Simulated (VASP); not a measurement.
# CsH6 (P-31m) in VASP: single point with PBE

Aim: the single point of CsH6 with PBE.

All numbers are computed with VASP 6.6.1; they aren't measurements. Logs are shortened: lines on timing, memory, paths and dates and some standing lists are left out, and cuts for length are marked.

## 1. The cell of the first run

Symmetry: P-31m, No. 162, trigonal system. Conventional cell: a = 4.961 Å, b = 4.961 Å, c = 4.553 Å, α = 90.00°, β = 90.00°, γ = 120.00°. Within 2.4 Å of Cs (site symmetry -3m) lie 6 H at 1.84 Å. Within 2.4 Å of H (site symmetry m) lie 1 Cs at 1.84 Å.

The cell was generated, and may not be a known phase.

## 2. Single point, PBE

INCAR

```
SYSTEM = CsH6
PREC     = Accurate       ! precision mode
ENCUT    = 520            ! plane-wave cutoff, eV
EDIFF    = 1E-6           ! SCF threshold, eV
ISMEAR   = 0              ! smearing method
SIGMA    = 0.1            ! smearing width, eV
LREAL    = .False.        ! projectors in reciprocal space
LASPH    = .True.         ! aspherical terms in the spheres
NELM     = 80             ! most SCF steps
ALGO     = Normal         ! electronic algorithm
ISIF     = 2              ! what is computed and relaxed
LWAVE    = .False.        ! write WAVECAR
LCHARG   = .True.         ! write CHGCAR
GGA      = PE             ! functional
LELF     = .True.         ! ELF
LVHAR    = .True.       
NBANDS   = 16             ! bands
```

KPOINTS

```
regular mesh
0
Gamma
  6 6 4
  0 0 0
```

POSCAR

```
CsH6
1.0
    4.9608727600      0.0000000000      0.0000000000
   -2.4804363800      4.2962418400      0.0000000000
    0.0000000000      0.0000000000      4.5530108900
Cs H
1 6
Direct
    0.0000000000      0.0000000000      0.5000000000
    0.3036071400      0.3036071400      0.2662879800
    0.0000000000      0.6963928600      0.2662879800
    0.6963928600      0.0000000000      0.2662879800
    0.0000000000      0.3036071400      0.7337120200
    0.3036071400      0.0000000000      0.7337120200
    0.6963928600      0.6963928600      0.7337120200
```

Potentials or basis: VASP PAW PBE potentials, release 64 (Cs_sv, H).

On the command line:

```bash
$ cat potpaw_PBE.64/Cs_sv/POTCAR potpaw_PBE.64/H/POTCAR > POTCAR
$ mpirun -np 1 vasp_std > vasp.out
```

OUTCAR:

```text
SYSTEM = CsH6
   PREC = Accurate
   ENCUT = 520
   EDIFF = 1E-6
   ISMEAR = 0
   LREAL = .False.
   LASPH = .True.
   NELM = 80
   ISIF = 2
   GGA = PE

 ion  position               nearest neighbor table
   1  0.000  0.000  0.500-   4 1.84   6 1.84   2 1.84   5 1.84   3 1.84   7 1.84
   2  0.304  0.304  0.266-   1 1.84
   3  0.000  0.696  0.266-   1 1.84
   4  0.696  0.000  0.266-   1 1.84
   5  0.000  0.304  0.734-   1 1.84
   6  0.304  0.000  0.734-   1 1.84
   7  0.696  0.696  0.734-   1 1.84

  LATTYP: Found a hexagonal cell.
 ALAT       =     4.9608727600
 C/A-ratio  =     0.9177842509

  Lattice vectors:

 A1 = (   4.9608727600,   0.0000000000,   0.0000000000)
 A2 = (  -2.4804363800,   4.2962418400,   0.0000000000)
 A3 = (   0.0000000000,   0.0000000000,   4.5530108900)

Analysis of symmetry for initial positions (statically):
=====================================================================
 Subroutine PRICEL returns:
 Original cell was already a primitive cell.

 Routine SETGRP: Setting up the symmetry group for a
 hexagonal supercell.

 Subroutine GETGRP returns: Found 12 space group operations
 (whereof 12 operations were pure point group operations)
 out of a pool of 24 trial point group operations.

The static configuration has the point symmetry D_3d.

Analysis of symmetry for dynamics (positions and initial velocities):
=====================================================================
 Subroutine PRICEL returns:
 Original cell was already a primitive cell.

 Routine SETGRP: Setting up the symmetry group for a
 hexagonal supercell.

 Subroutine GETGRP returns: Found 12 space group operations
 (whereof 12 operations were pure point group operations)
 out of a pool of 24 trial point group operations.

The dynamic configuration has the point symmetry D_3d.

 Subroutine INISYM returns: Found 12 space group operations
 (whereof 12 operations are pure point group operations),
 and found     1 'primitive' translations

----------------------------------------------------------------------------------------

                                     Primitive cell

  volume of cell :      97.0388

  direct lattice vectors                    reciprocal lattice vectors
     4.960872760  0.000000000  0.000000000     0.201577434  0.116380785  0.000000000
    -2.480436380  4.296241840  0.000000000     0.000000000  0.232761571  0.000000000
     0.000000000  0.000000000  4.553010890     0.000000000  0.000000000  0.219634880

  length of vectors
     4.960872760  4.960872764  4.553010890     0.232761571  0.232761571  0.219634880

  position of ions in fractional coordinates (direct lattice)
     0.000000000  0.000000000  0.500000000
     0.303607140  0.303607140  0.266287980
     0.000000000  0.696392860  0.266287980
     0.696392860  0.000000000  0.266287980
     0.000000000  0.303607140  0.733712020
     0.303607140  0.000000000  0.733712020
     0.696392860  0.696392860  0.733712020

  ion indices of the primitive-cell ions
   primitive index   ion index
                 1           1
                 2           2
                 3           3
                 4           4
                 5           5
                 6           6
                 7           7

----------------------------------------------------------------------------------------

 KPOINTS: regular mesh

Automatic generation of k-mesh.
 Grid dimensions read from file:
 generate k-points for:    6    6    4

 Generating k-lattice:

  Cartesian coordinates                     Fractional coordinates (reciprocal lattice)
     0.033596239  0.019396798  0.000000000     0.166666667  0.000000000  0.000000000
     0.000000000  0.038793595  0.000000000     0.000000000  0.166666667  0.000000000
     0.000000000  0.000000000  0.054908720     0.000000000  0.000000000  0.250000000

  Length of vectors
     0.038793595  0.038793595  0.054908720

  Shift w.r.t. Gamma in fractional coordinates (k-lattice)
     0.000000000  0.000000000  0.000000000

 Subroutine IBZKPT returns following result:
 ===========================================

 Found     24 irreducible k-points:

 Following reciprocal coordinates:
            Coordinates               Weight
  0.000000  0.000000  0.000000      1.000000
  0.166667  0.000000  0.000000      6.000000
  0.333333  0.000000  0.000000      6.000000
  0.500000  0.000000  0.000000      3.000000
  0.166667  0.166667  0.000000      6.000000
  0.333333  0.166667  0.000000     12.000000
[... 16 lines left out ...]
  0.333333  0.166667  0.500000     12.000000
  0.333333  0.333333  0.500000      2.000000
   k-points           NKPTS =     24   k-points in BZ     NKDIM =     24   number of bands    NBANDS=     16
   number of dos      NEDOS =    301   number of ions     NIONS =      7
   total plane-waves  NPLWV =  57600
   dimension x,y,z NGX =    40 NGY =   40 NGZ =   36
   dimension x,y,z NGXF=    80 NGYF=   80 NGZF=   72
   ions per type =               1   6
   NGX,Y,Z   is equivalent  to a cutoff of  13.40, 13.40, 13.14 a.u.
   NGXF,Y,Z  is equivalent  to a cutoff of  26.81, 26.81, 26.29 a.u.
 SYSTEM =  CsH6
   PREC   = accura    normal or accurate (medium, high low for compatibility)
   ISTART =      0    job   : 0-new  1-cont  2-samecut
   ICHARG =      2    charge: 1-file 2-atom 10-const
   ISPIN  =      1    spin polarized calculation?
   LNONCOLLINEAR =      F non collinear calculations
   LSORBIT =      F    spin-orbit coupling
   LASPH  =      T    aspherical Exc in radial PAW
   ENCUT  =  520.0 eV  38.22 Ry    6.18 a.u.   9.22  9.22  8.47*2*pi/ulx,y,z
   NELM   =     80;   NELMIN=  2; NELMDL= -5     # of ELM steps
   EDIFF  = 0.1E-05   stopping-criterion for ELM
   LREAL  =      F    real-space projection
   EDIFFG = 0.1E-04   stopping-criterion for IOM
   NSW    =      0    number of steps for IOM
   IBRION =     -1    ionic relax: 0-MD 1-quasi-New 2-CG
   NFREE  =      0    steps in history (QN), initial steepest desc. (CG)
   ISIF   =      2    stress and relaxation
   ISYM   =      2    0-nonsym 1-usesym 2-fastsym
   POTIM  = 0.5000    time-step for ionic-motion
   TEBEG  =    0.0;   TEEND  =   0.0 temperature during run
   PSTRESS=    0.0 pullay stress
   NELECT =      15.0000    total number of electrons
   NUPDOWN=      -1.0000    fix difference up-down
   EMIN   =  10.00;   EMAX   =-10.00  energy-range for DOS
   EFERMI =   0.00;   METHOD = LEGACY
   ISMEAR =     0;   SIGMA  =   0.10  broadening in eV -4-tet -1-fermi 0-gaus
   EFERMI_NEDOS =   21; number of points for ismear=-14 and -15
   IALGO  =     38    algorithm
   IMIX   =      4    mixing-type and parameters
     AMIX     =   0.40;   BMIX     =  1.00
     AMIX_MAG =   1.60;   BMIX_MAG =  1.00
  volume/ion in A,a.u.               =      13.86        93.55
  Fermi-wavevector in a.u.,A,eV,Ry     =   0.878598  1.660309 10.502800  0.771934
  Thomas-Fermi vector in A             =   1.998706
   LORBIT       =      0    0 simple, 1 ext, 2 COOP (PROOUT), +10 PAW based schemes
   GGA     = PE    functional components
   LHFCALC =     F    Hartree Fock is set to
   AEXX    =    0.0000 exact exchange contribution
   IVDW    =     0    specifies the selected vdW correction
   LEPSILON=     F    determine dielectric tensor
   LRPA    =     F    only Hartree local field effects (RPA)
 non-spin polarized calculation
 Gauss-broadening in eV      SIGMA  =   0.10
  energy-cutoff  :      520.00
  volume of cell :       97.04
 maximum number of plane-waves:      2630
 NGX is ok and might be reduce to    40

 number of electron      15.0000001 magnetization

 Free energy of the ion-electron system (eV)
  ---------------------------------------------------
  ext. energy  EPLUGINS =         0.00000000
  ---------------------------------------------------
  free energy    TOTEN  =        -7.60187290 eV

  energy without entropy =       -7.59441590  energy(sigma->0) =       -7.59814440

 E-fermi :   0.1193     XC(G=0):  -7.3531

 val. band max:        0.1139401595   @ k =   0.5000   0.0000   0.5000
 cond. band min:       0.1655232718   @ k =   0.1667   0.0000   0.2500
 fundamental gap:      0.0515831123
 Fermi energy:         0.1193351714

 k-point     1 :       0.0000    0.0000    0.0000
  band No.  band energies     occupation
      1     -23.7491      2.00000
      2     -11.3785      2.00000
      3     -11.3785      2.00000
      4     -11.3768      2.00000
      5      -4.3735      2.00000
      6      -3.5362      2.00000
[... 8 lines left out ...]
     15       8.6305      0.00000
     16       9.0082      0.00000

 k-point     2 :       0.1667    0.0000    0.0000
  band No.  band energies     occupation
      1     -23.7435      2.00000
      2     -11.4786      2.00000
      3     -11.4035      2.00000
      4     -11.3594      2.00000
      5      -4.0745      2.00000
      6      -3.5480      2.00000
[... 8 lines left out ...]
     15       7.9887      0.00000
     16       8.5730      0.00000

 k-point     3 :       0.3333    0.0000    0.0000
  band No.  band energies     occupation
      1     -23.7324      2.00000
      2     -11.6654      2.00000
      3     -11.4524      2.00000
      4     -11.3240      2.00000
      5      -3.8930      2.00000
      6      -3.4764      2.00000
[... 8 lines left out ...]
     15       7.8860      0.00000
     16       8.4188      0.00000
[... 362 lines left out ...]
 k-point    23 :       0.3333    0.1667    0.5000
  band No.  band energies     occupation
      1     -23.7005      2.00000
      2     -11.6989      2.00000
      3     -11.6073      2.00000
      4     -11.4440      2.00000
      5      -4.3812      2.00000
      6      -4.0827      2.00000
[... 8 lines left out ...]
     15       6.6142      0.00000
     16       7.4526      0.00000

 k-point    24 :       0.3333    0.3333    0.5000
  band No.  band energies     occupation
      1     -23.6978      2.00000
      2     -11.6847      2.00000
      3     -11.5527      2.00000
      4     -11.5527      2.00000
      5      -4.2781      2.00000
      6      -4.2781      2.00000
[... 8 lines left out ...]
     15       6.0972      0.00000
     16       7.0752      0.00000

------------------------ aborting loop because EDIFF is reached ----------------------------------------

  FORCE on cell =-STRESS in cart. coord.  units (eV):
  Direction    XX          YY          ZZ          XY          YZ          ZX
  --------------------------------------------------------------------------------------
  -------------------------------------------------------------------------------------
  Total        4.9607791      4.9607791      4.9428409      0.0000000     -0.0000000      0.0000000
  in kB       81.9058591     81.9058593     81.6096874      0.0000000     -0.0000000      0.0000000
  external PRESSURE =      81.8071353 kB  Pullay stress =       0.0000000 kB

 VOLUME and BASIS-vectors are now :
 -----------------------------------------------------------------------------
  energy-cutoff  :      520.00
  volume of cell :       97.04
      direct lattice vectors                 reciprocal lattice vectors
     4.960872760  0.000000000  0.000000000     0.201577434  0.116380785  0.000000000
    -2.480436380  4.296241840  0.000000000     0.000000000  0.232761571  0.000000000
     0.000000000  0.000000000  4.553010890     0.000000000  0.000000000  0.219634880

 POSITION                                       TOTAL-FORCE (eV/Angst)
 -----------------------------------------------------------------------------------
      0.00000      0.00000      2.27651         0.000000     -0.000000     -0.000000
      0.75308      1.30437      1.21241         0.697972      1.208922     -1.008901
     -1.72736      2.99187      1.21241         0.697972     -1.208922     -1.008901
      3.45472      0.00000      1.21241        -1.395943     -0.000000     -1.008901
     -0.75308      1.30437      3.34060        -0.697972      1.208922      1.008901
      1.50616      0.00000      3.34060         1.395943     -0.000000      1.008901
      1.72736      2.99187      3.34060        -0.697972     -1.208922      1.008901
 -----------------------------------------------------------------------------------
    total drift:                               -0.000000      0.000000      0.000000

  FREE ENERGIE OF THE ION-ELECTRON SYSTEM (eV)
  ---------------------------------------------------
  free  energy   TOTEN  =        -7.6018728962 eV

  energy  without entropy=       -7.5944159030  energy(sigma->0) =       -7.59814440
```

Wall time 84 s (1 thread of Oxide Virtual Turin-like, shared host); peak memory 0.19 GiB.

Results:

| Property | Result |
| --- | --- |
| Free energy | -7.6019 eV |
| Pressure | 8.2 GPa |
| Largest force | 1.722 eV/Å |
| Band gap on the k mesh | zero (an odd number of electrons rules out a gap without spin polarisation) |

Forces on the atoms (eV/Å):
```
Cs   0.000  0.000  0.000
H    0.698  1.209 -1.009
H    0.698 -1.209 -1.009
H   -1.396  0.000 -1.009
H   -0.698  1.209  1.009
H    1.396  0.000  1.009
H   -0.698 -1.209  1.009
```

Levels at points of the mesh, in eV from the Fermi level:
```csv
k point,band 4,band 5,band 6,band 7,band 8,band 9,band 10,band 11,band 12,band 13
"(0.00, 0.00, 0.00)",-11.50,-4.49,-3.66,-3.66,0.95,1.41,1.41,1.60,3.77,3.77
"(0.50, 0.00, 0.00)",-11.43,-4.06,-3.60,-2.35,-0.87,0.69,1.48,2.26,4.10,4.70
"(0.00, 0.00, 0.50)",-11.43,-3.87,-3.87,-3.03,-1.20,1.23,1.23,3.23,3.23,4.81
"(0.50, 0.00, 0.50)",-11.52,-4.57,-4.15,-1.24,-0.01,0.61,1.31,2.98,3.81,5.94
```

Caveat: the cell stands under pressure; spin-orbit coupling is left out, which moves the levels of the heavy elements; an odd number of electrons without spin polarisation forces a metal; a magnetic or distorted state may lie lower.

The gap in the log of VASP goes by the Fermi energy; the results here count the filled bands.